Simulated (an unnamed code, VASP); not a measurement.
## PtSe2 in VASP and in the unnamed code

File POSCAR:

```
PtSe2
1.0
    3.7286503688      0.0000000000      0.0000000000
   -1.8643251844      3.2291059412      0.0000000000
    0.0000000000      0.0000000000      5.1716134445
Pt Se
1 2
Direct
    0.0000000000      0.0000000000      0.0000000000
    0.3333333333      0.6666666667      0.2506482214
    0.6666666667      0.3333333333      0.7493517786
```

File INCAR.step1:

```
SYSTEM = PtSe2
  ALGO = Normal
  EDIFF = 1E-5
  ENCUT = 550
  GGA = PE
  GGA_COMPAT = .FALSE.
  ISMEAR = -1
  LASPH = .TRUE.
  LCHARG = .FALSE.
  LREAL = .FALSE.
  LWAVE = .TRUE.
  NBANDS = 18
  NELM = 120
  PREC = Accurate
  SIGMA = 0.02
```

The input INCAR.step2:

```
SYSTEM = PtSe2
  ALGO = Normal
  EDIFF = 1E-6
  ENCUT = 550
  GGA_COMPAT = .FALSE.
  ISIF = 2
  ISMEAR = -1
  ISTART = 1
  LASPH = .TRUE.
  LCHARG = .FALSE.
  LMIXTAU = .TRUE.
  LREAL = .FALSE.
  LWAVE = .FALSE.
  METAGGA = R2SCAN
  NBANDS = 18
  NELM = 120
  PREC = Accurate
  SIGMA = 0.02
```

Contents of KPOINTS:

```
k-points
0
G
  12 12 6
  0 0 0
```

Input for the unnamed code:

```yaml
crystal:
  lattice:
    - [3.7286503688, 0.0, 0.0]
    - [-1.8643251844, 3.2291059412, 0.0]
    - [0.0, 0.0, 5.1716134445]
  atoms:
    - { symbol: Pt, position: [0.0, 0.0, 0.0] }
    - { symbol: Se, position: [0.3333333333, 0.6666666667, 0.2506482214] }
    - { symbol: Se, position: [0.6666666667, 0.3333333333, 0.7493517786] }
kpoints:
  mp_grid: { grid: [12, 12, 6] }
  band_path:
    path:
      - [0.0, 0.0, 0.0]
      - [0.5, 0.0, 0.0]
      - [0.3333333333, 0.3333333333, 0.0]
      - [0.0, 0.0, 0.5]
      - [0.5, 0.0, 0.5]
      - [0.3333333333, 0.3333333333, 0.5]
      - [0.0, 0.25, 0.3333333333]
      - [0.0, 0.28776, 0.290365]
    npoints: 1
hamiltonian:
  xc: r2scan
scf:
  occupations: { method: fermi_dirac, width: 0.02 }
  n_extra_bands: 4
output:
  forces: true
  stress: true
  eigenvalues: true
```

Change from the starting cell: uniaxial_z strain -2.0%.

Alike in both runs: task single point; functional r2SCAN; k mesh 12 × 12 × 6; occupations fermi-dirac, width 0.02 eV; no spin polarisation.

|  | VASP | unnamed code |
| --- | --- | --- |
| version | VASP 6.6.1 | unnamed code |
| potentials or method | VASP PAW PBE potentials, release 64 (Pt, Se) | plane waves, PAW |
| plane-wave cutoff (eV) | 550 | 500 |
| valence electrons in the cell | 22 | 50 |

```tsv
	VASP	unnamed code	unnamed code less VASP
pressure (GPa)	2.1	2.0	-0.09
traceless stress, the component that is largest in VASP (GPa)	-0.08	-0.03	+0.053
rms of the force components (eV/Å)	0.007	0.013	+0.0067
```

VASP's potentials were made for PBE, not for r2SCAN. Atom by atom the forces differ by 0.007 eV/Å (rms over components). With one functional, cell and mesh, what is left measures potentials, basis and numerics. VASP's potentials hold 22 valence electrons a cell and the unnamed code's 50, so a difference there can come from the potentials and not from the codes.

Neither program's run includes spin-orbit coupling.

How long it took:

- unnamed code: 7.6 s of wall time on 2 threads of an AMD EPYC 7R13 (Zen 3), started by `dft run input.yaml --threads 2 --pin off --max-ram 29491MiB --backend cpu --events-out ev --progress --plain --runs-dir out`.

Each run was timed once on a host shared with other jobs, which can slow it. A time includes anything else that the run computed. The unnamed code was a development build.
